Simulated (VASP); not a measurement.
Input of a VASP 6.6.1 run:

File INCAR:

```
PREC = Accurate
ENCUT = 600
EDIFF = 1E-6
ISMEAR = 0
SIGMA = 0.05
LREAL = False
LASPH = True
NELM = 200
ALGO = Normal
ISIF = 2
LWAVE = False
LCHARG = True
ISPIN = 2
MAGMOM = 7 -7
LORBIT = 11
LMAXMIX = 6
GGA = PE
LELF = True
LVHAR = True
NBANDS = 29
GGA_COMPAT = False
```

Contents of KPOINTS:

```
regular mesh
0
Gamma
  14 14 8
```

The input POSCAR:

```
Gd
1.0
    3.6464664365      0.0000000000      0.0000000000
   -1.8232332183      3.1579325681      0.0000000000
    0.0000000000      0.0000000000      5.8308383863
Gd
2
Direct
    0.3333333333      0.6666666667      0.7500000000
    0.6666666667      0.3333333333      0.2500000000
```

Potentials or basis: VASP PAW PBE potentials, release 64 (Gd).

The run is started by

```console
$ cat potpaw_PBE.64/Gd/POTCAR > POTCAR
$ mpirun -np 1 vasp_std > vasp.out
```

(1) Estimate the net moment.

(2) Estimate the pressure.

Results:

(1) 0.00 μB per cell.

(2) -0.7 GPa.

Caveat: the antiferromagnetic order is the one typed at the start, and another may lie lower.

Cost: the PBE single point behind this (2 atoms in its input) took 46 min of wall time on one MPI rank of AMD EPYC 9755. The host was shared with other jobs.
